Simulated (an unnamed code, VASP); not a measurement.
# Two plane-wave programs on Cu3O2

```xyz
5
Lattice="2.7303 1.5763 2.2609 -2.7303 1.5763 2.2609 0.0000 -3.1527 2.2609" Properties=species:S:1:pos:R:3 pbc="T T T"
Cu    0.6965   -1.2064    3.3914
Cu    0.6965    1.2064    3.3914
Cu   -1.3930    0.0000    3.3914
O     0.0000    0.0000    1.7100
O     0.0000    0.0000    5.0729
```

Alike in both runs: task single point; functional PBE; k mesh 6 × 6 × 6; occupations gaussian, width 0.1 eV; collinear spin.

|  | VASP | unnamed code |
| --- | --- | --- |
| version | VASP 6.6.1 | unnamed code |
| potentials or method | VASP PAW PBE potentials, release 64 (Cu, O) | scalar-relativistic, plane waves, PAW |
| plane-wave cutoff (eV) | 600 | 420 |
| valence electrons in the cell | 45 | 69 |

The unnamed code gave:

* gap on the k mesh at the Fermi level (eV): none
* pressure (GPa): -0.1
* traceless stress, the component that is largest in VASP (GPa): 7.62
* rms of the force components (eV/Å): 0.410
* net moment per atom (μB): 0.21
* size of the moment on the site where the two differ most (μB): 0.25

Problem. Estimate VASP's values.

Solution. gap on the k mesh at the Fermi level (eV): none; pressure (GPa): 0.2; traceless stress, the component that is largest in VASP (GPa): 7.62; rms of the force components (eV/Å): 0.417; net moment per atom (μB): 0.21; size of the moment on the site where the two differ most (μB): 0.24.

Site moments also hang on the region over which each program counts them. Atom by atom the forces differ by 0.007 eV/Å (rms over components). A gap of «none» marks a metal or a gap that the smearing closes. With one functional, cell and mesh, what is left measures potentials, basis and numerics. VASP's potentials hold 45 valence electrons a cell and the unnamed code's 69, so a difference there can come from the potentials and not from the codes.

How long it took:

|  | VASP | unnamed code |
| --- | --- | --- |
| wall time | not given | 49 s |
| run on | 1 core | 1 thread |
| processor | virtual AMD Turin | Intel Xeon at 2.5 GHz (Skylake/Cascade Lake) |
| launch command | `mpirun -np 1 vasp_std > vasp.out` | `dft run input.yaml --threads 1 --pin off --max-ram 2560MiB --backend cpu --events-out ev --progress --plain --runs-dir out` |

Each run was timed once on a shared host, so it is rough. A time includes anything else that the run computed. The unnamed code was a development build. These times show the scale of the cost.
